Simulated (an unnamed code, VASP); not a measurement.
Two plane-wave programs on Ge

```
Ge
1.0
     4.01540    2.31829    3.78755
    -4.01540    2.31829    3.78755
     0.00000   -4.63658    3.78755
Ge
9
Direct
  0.74503 0.80077 0.43934
  0.43934 0.74503 0.80077
  0.80077 0.43934 0.74503
  0.56066 0.19923 0.25497
  0.19923 0.25497 0.56066
  0.25497 0.56066 0.19923
  0.15716 0.84284 0.50000
  0.50000 0.15716 0.84284
  0.84284 0.50000 0.15716
```

Alike in both runs: functional PBE; k mesh 3 × 3 × 3; occupations gaussian, width 0.1 eV; no spin polarisation.

The unnamed code relaxed the structure, and its values are those at the end. VASP's run is a single point on that final structure, the one shown.

```csv
,VASP,unnamed code
version,VASP 6.6.1,unnamed code
potentials or method,"VASP PAW PBE potentials, release 64 (Ge_d)","scalar-relativistic, plane waves, PAW"
plane-wave cutoff (eV),520,420
valence electrons in the cell,126,126
```

|  | VASP | unnamed code | unnamed code less VASP |
| --- | --- | --- | --- |
| gap on the k mesh at the Fermi level (eV) | none | none | - |
| pressure (GPa) | 0.0 | 0.0 | -0.01 |
| rms of the force components (eV/Å) | 0.004 | 0.004 | +0.0004 |

A gap of «none» marks a metal or a gap that the smearing closes.

Run times:

- unnamed code: 130 s of wall time on 1 thread of an Arm Neoverse V1, started by `dft run input.yaml --threads 1 --pin off --max-ram 2560MiB --backend cpu --events-out ev --progress --plain --runs-dir out`.

Each time is that of a single run on a host shared with other jobs, which can slow it. The unnamed code's time covers its whole relaxation, of 11 steps. The unnamed code was a development build. These times show the scale of the cost.
